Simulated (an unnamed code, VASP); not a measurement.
**Al3Cu in VASP and in the unnamed code**

```
CELL_PARAMETERS angstrom
3.59544 0.00000 0.00000
0.00000 3.59544 0.00000
0.00000 0.00000 4.31309
ATOMIC_POSITIONS crystal
Al 0.00000 0.50000 0.50000
Al 0.50000 0.00000 0.50000
Al 0.50000 0.50000 0.00000
Cu 0.00000 0.00000 0.00000
```

Alike in both runs: task single point; functional LDA; k mesh 12 × 12 × 12; occupations gaussian, width 0.15 eV; no spin polarisation.

```csv
,VASP,unnamed code
version,VASP 6.6.1,unnamed code
potentials or method,"VASP PAW LDA potentials, release 64 (Al, Cu), cutoff 520 eV","scalar-relativistic, plane waves, PAW"
valence electrons in the cell,20,28
```

```csv
,VASP,unnamed code,unnamed code less VASP
gap on the k mesh at the Fermi level (eV),none,none,-
pressure (GPa),5.8,5.7,-0.12
"traceless stress, the component that is largest in VASP (GPa)",-13.22,-13.17,+0.049
```

LDA's correlation is that of Perdew and Zunger in VASP and of Perdew and Wang (1992) in the unnamed code. A gap of «none» marks a metal or a gap that the smearing closes. VASP's potentials hold 20 valence electrons a cell and the unnamed code's 28, so a difference there can come from the potentials and not from the codes.

Time and hardware:

|  | VASP | unnamed code |
| --- | --- | --- |
| wall time | not given | 18 s |
| run on | 1 core | 2 threads |
| processor | Intel Xeon 6975P-C (Granite Rapids) | Arm Neoverse N1 |
| launch command | `mpirun -np 1 vasp_std > vasp.out` | `dft run input.yaml --threads 2 --pin off --max-ram 4096MiB --backend cpu --events-out ev --progress --plain --runs-dir out` |

Each time is that of a single run on a shared host, so it is rough. A time includes anything else that the run computed. The unnamed code was a development build. These times show the scale of the cost.
